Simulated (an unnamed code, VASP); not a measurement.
# One calculation of Ga4AsP3, two programs

File INCAR:

```
PREC = Accurate
ENCUT = 520
EDIFF = 1E-7
ISMEAR = 0
SIGMA = 0.1
LREAL = F
LASPH = T
NELM = 60
ALGO = Normal
ISIF = 2
LWAVE = F
LCHARG = F
GGA = PE
NBANDS = 46
```

File KPOINTS:

```
Automatic mesh
0
Gamma
  4 4 2
```

The input POSCAR:

```
Ga4AsP3
1.0
    3.9346742964      0.0000000000      0.0000000000
    0.0000000000      3.9346742964      0.0000000000
    0.0000000000      0.0000000000     11.1296019240
Ga P As
4 3 1
Direct
    0.5000000000      0.0000000000      0.6320364258
    0.0000000000      0.5000000000      0.8774326055
    0.5000000000      0.0000000000      0.1225673945
    0.0000000000      0.5000000000      0.3679635742
    0.0000000000      0.0000000000      0.0000000000
    0.5000000000      0.5000000000      0.2453419962
    0.5000000000      0.5000000000      0.7546580038
    0.0000000000      0.0000000000      0.5000000000
```

Input for the unnamed code:

```yaml
crystal:
  lattice:
    - [3.9346742964, 0.0, 0.0]
    - [0.0, 3.9346742964, 0.0]
    - [0.0, 0.0, 11.129601924]
  atoms:
    - { symbol: Ga, position: [0.5, 0.0, 0.6320364258] }
    - { symbol: Ga, position: [0.0, 0.5, 0.8774326055] }
    - { symbol: Ga, position: [0.5, 0.0, 0.1225673945] }
    - { symbol: Ga, position: [0.0, 0.5, 0.3679635742] }
    - { symbol: P, position: [0.0, 0.0, 0.0] }
    - { symbol: P, position: [0.5, 0.5, 0.2453419962] }
    - { symbol: P, position: [0.5, 0.5, 0.7546580038] }
    - { symbol: As, position: [0.0, 0.0, 0.5] }
basis:
  ecutwfc: 420
kpoints:
  mp_grid: { grid: [4, 4, 2] }
hamiltonian:
  xc: pbe
scf:
  occupations: { method: gaussian, width: 0.1 }
  lower_state_search: "off"
output:
  forces: true
  stress: true
  eigenvalues: true
```

Alike in both runs: task single point; functional PBE; k mesh 4 × 4 × 2; occupations gaussian, width 0.1 eV; no spin polarisation.

```csv
,VASP,unnamed code
version,VASP 6.6.1,unnamed code
potentials or method,"VASP PAW PBE potentials, release 64 (Ga_d, P, As)","scalar-relativistic, plane waves, PAW"
plane-wave cutoff (eV),520,420
valence electrons in the cell,72,82
```

```csv
,VASP,unnamed code,unnamed code less VASP
gap on the k mesh at the Fermi level (eV),1.16,1.16,+0.002
least direct gap on the mesh (eV),1.16,1.16,+0.002
pressure (GPa),0.1,0.1,-0.05
"traceless stress, the component that is largest in VASP (GPa)",-0.60,-0.60,-0.001
```

VASP's potentials hold 72 valence electrons a cell and the unnamed code's 82, so a difference there can come from the potentials and not from the codes.

Time and hardware:

|  | unnamed code | VASP |
| --- | --- | --- |
| wall time | 4.5 s | not given |
| run on | 1 thread | 1 core |
| processor | Intel Xeon 6975P-C (Granite Rapids) | Intel Xeon 6975P-C (Granite Rapids) |
| launch command | `dft run input.yaml --threads 1 --pin off --max-ram 2560MiB --backend cpu --events-out ev --progress --plain --runs-dir out` | `mpirun -np 1 vasp_std > vasp.out` |

Each run was timed once on a shared host, so it is rough. A run may also have computed things that aren't shown. The unnamed code was a development build.
